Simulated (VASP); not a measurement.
A run of VASP 6.6.1 is set up as follows.

Contents of INCAR:

```
SYSTEM = HC12
PREC = Accurate
ENCUT = 520
EDIFF = 1E-6
ISMEAR = 0
SIGMA = 0.05
LREAL = .False.
LASPH = .True.
NELM = 150
ALGO = Normal
ISIF = 2
LWAVE = .False.
LCHARG = .False.
ISPIN = 2
MAGMOM = 0 0 0 0 0 0 0 0 0 0 0 0 1
LORBIT = 11
LDIPOL = .True.
IDIPOL = 3
DIPOL = 0.5 0.5 0.300
GGA = PE
IVDW = 12
NBANDS = 40
KPAR = 4
```

KPOINTS

```
Automatic mesh
0
Gamma
  6 7 1
  0 0 0
```

Contents of POSCAR:

```
HC12
1.0
    4.9311586502      0.0000000000      0.0000000000
    0.0000000000      4.0098697767      0.0000000000
    0.0000000000      0.0000000000     21.6014232414
C H
12 1
Direct
    0.2500000000      0.3776970832      0.1851729840
    0.7500000000      0.3776970832      0.1851729840
    0.0000000000      0.4720802753      0.2130426460
    0.5000000000      0.4720802753      0.2130426460
    0.0000000000      0.6609562027      0.2688143161
    0.5000000000      0.6609562027      0.2688143161
    0.2500000000      0.7503681903      0.2962457608
    0.7500000000      0.7503681903      0.2962457608
    0.2500000000      0.9412921293      0.3552728042
    0.7500000000      0.9412921293      0.3552728042
    0.0000000000      0.0234303656      0.3796705036
    0.5000000000      0.0234303656      0.3796705036
    0.1666666667      0.1900970322      0.5092915924
```

Potentials or basis: VASP PAW PBE potentials, release 64 (C, H).

Run with:

```sh
$ cat potpaw_PBE.64/C/POTCAR potpaw_PBE.64/H/POTCAR > POTCAR
$ mpirun -np 4 vasp_std > vasp.out
```

Problem. What does it give for the dispersion energy per atom?

Solution. -0.102 eV.

Problem. Estimate the site moments.

Solution. C -0.44, +0.33, +0.00, -0.01, -0.03, -0.06, +0.01, -0.47, -0.04 (each value once); H +0.36 μB.

Problem. Predict the largest force.

Solution. 3.542 eV/Å.

Problem. Predict the net moment.

Solution. -0.28 μB per cell.

Forces in eV/Å, atoms in the order of the input:
```
C    0.021  1.123  1.851
C   -0.039  0.916  1.586
C   -0.168 -1.783 -3.056
C    0.183 -1.579 -2.743
C    0.009  0.567  1.143
C    0.067  0.520  1.088
C   -0.156  0.200  0.238
C    0.087  0.228  0.278
C    0.415 -0.154 -0.320
C   -0.452 -0.340 -0.619
C   -0.002 -0.098  0.086
C    0.086  0.438  0.730
H   -0.050 -0.040 -0.261
```

Time and hardware: the PBE+D3(BJ) single point behind this (13 atoms in its input) needed 20 min of wall time on 4 MPI ranks of virtual AMD Turin. The host was shared with other jobs.
